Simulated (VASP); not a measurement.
Here is a VASP 6.6.1 calculation.

INCAR

```
SYSTEM = SiC
PREC = Accurate
ENCUT = 520
EDIFF = 1E-7
ISMEAR = -1
SIGMA = 0.02
LREAL = Auto
LASPH = .True.
NELM = 100
ALGO = Normal
ISIF = 2
LWAVE = .False.
LCHARG = .False.
GGA = PE
NBANDS = 46
```

The input KPOINTS:

```
regular mesh
0
Gamma
  10 10 2
  0 0 0
```

The input POSCAR:

```
SiC
1.0
    3.0790000000      0.0000000000      0.0000000000
   -1.5395000000      2.6664922183      0.0000000000
    0.0000000000      0.0000000000     20.1460000000
Si C
8 8
Direct
    0.3333333333      0.6666666667      0.2501057640
    0.6666666667      0.3333333333      0.7501057640
    0.3333333333      0.6666666667      0.6250022523
    0.6666666667      0.3333333333      0.1250022523
    0.0000000000      0.0000000000      0.0000978164
    0.0000000000      0.0000000000      0.5000978164
    0.3333333333      0.6666666667      0.8751755882
    0.6666666667      0.3333333333      0.3751755882
    0.3333333333      0.6666666667      0.9689114644
    0.6666666667      0.3333333333      0.4689114644
    0.0000000000      0.0000000000      0.0938682989
    0.0000000000      0.0000000000      0.5938682989
    0.3333333333      0.6666666667      0.3441204739
    0.6666666667      0.3333333333      0.8441204739
    0.3333333333      0.6666666667      0.7187183419
    0.6666666667      0.3333333333      0.2187183419
```

Potentials or basis: VASP PAW PBE potentials, release 64 (Si, C).

Run with:

```sh
$ cat potpaw_PBE.64/Si/POTCAR potpaw_PBE.64/C/POTCAR > POTCAR
$ mpirun -np 1 vasp_std > vasp.out
```

Task: Predict the pressure.

Result: 3.4 GPa.

Task: Estimate the band gap on the k mesh.

Result: 1.77 eV (least direct gap 2.86 eV).

Task: Estimate the largest force.

Result: 0.017 eV/Å.

Forces on the atoms (eV/Å):
```
Si   0.000  0.000  0.003
Si   0.000  0.000  0.003
Si   0.000  0.000 -0.001
Si   0.000  0.000 -0.001
Si   0.000  0.000  0.003
Si   0.000  0.000  0.003
Si   0.000  0.000  0.009
Si   0.000  0.000  0.009
C    0.000  0.000 -0.004
C    0.000  0.000 -0.004
C    0.000  0.000 -0.003
C    0.000  0.000 -0.003
C    0.000  0.000 -0.017
C    0.000  0.000 -0.017
C    0.000  0.000  0.011
C    0.000  0.000  0.011
```

Caveat: the cell stands under pressure. A k mesh can miss the band edges.

Cost: the PBE single point behind this (16 atoms in its input) took 5 min (wall time) on one MPI rank of Intel Xeon 6975P-C. The host was shared with other jobs.
